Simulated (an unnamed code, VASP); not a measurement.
## One calculation of Cd4SbO, two programs

```xyz
6
Lattice="0.0000 4.0188 4.0188 4.0188 0.0000 4.0188 4.0188 4.0188 0.0000" Properties=species:S:1:pos:R:3 pbc="T T T"
Cd    1.0954    1.0954    1.0954
Cd    2.9234    2.9234    1.0954
Cd    2.9234    1.0954    2.9234
Cd    1.0954    2.9234    2.9234
Sb    6.0281    6.0281    6.0281
O     2.0094    2.0094    2.0094
```

Alike in both runs: task single point; functional PBE; k mesh 4 × 4 × 4; occupations gaussian, width 0.1 eV; no spin polarisation.

|  | VASP | unnamed code |
| --- | --- | --- |
| version | VASP 6.6.1 | unnamed code |
| potentials or method | VASP PAW PBE potentials, release 64 (Cd, Sb, O) | scalar-relativistic, plane waves, PAW |
| plane-wave cutoff (eV) | 520 | 420 |
| valence electrons in the cell | 59 | 101 |

VASP gave:

```
gap on the k mesh at the Fermi level (eV) : none
rms of the force components (eV/Å)        : 15.341
```

Q: Estimate the unnamed code's values.

A: gap on the k mesh at the Fermi level (eV): none; rms of the force components (eV/Å): 14.260.

Atom by atom the forces differ by 1.081 eV/Å (rms over components). A gap of «none» marks a metal or a gap that the smearing closes. With one functional, cell and mesh, what is left measures potentials, basis and numerics. VASP's potentials hold 59 valence electrons a cell and the unnamed code's 101, so a difference there can come from the potentials and not from the codes.

Neither program's run includes spin-orbit coupling.

How long it took:

|  | VASP | unnamed code |
| --- | --- | --- |
| wall time | not given | 5.8 s |
| run on | 1 core | 1 thread |
| processor | virtual AMD Turin | Intel Xeon at 2.7 GHz |
| launch command | `mpirun -np 1 vasp_std > vasp.out` | `dft run input.yaml --threads 1 --pin off --max-ram 2560MiB --backend cpu --events-out ev --progress --plain --runs-dir out` |

Each run was timed once on a host shared with other jobs, which can slow it. A time includes anything else that the run computed. The unnamed code was a development build. These times show the scale of the cost.
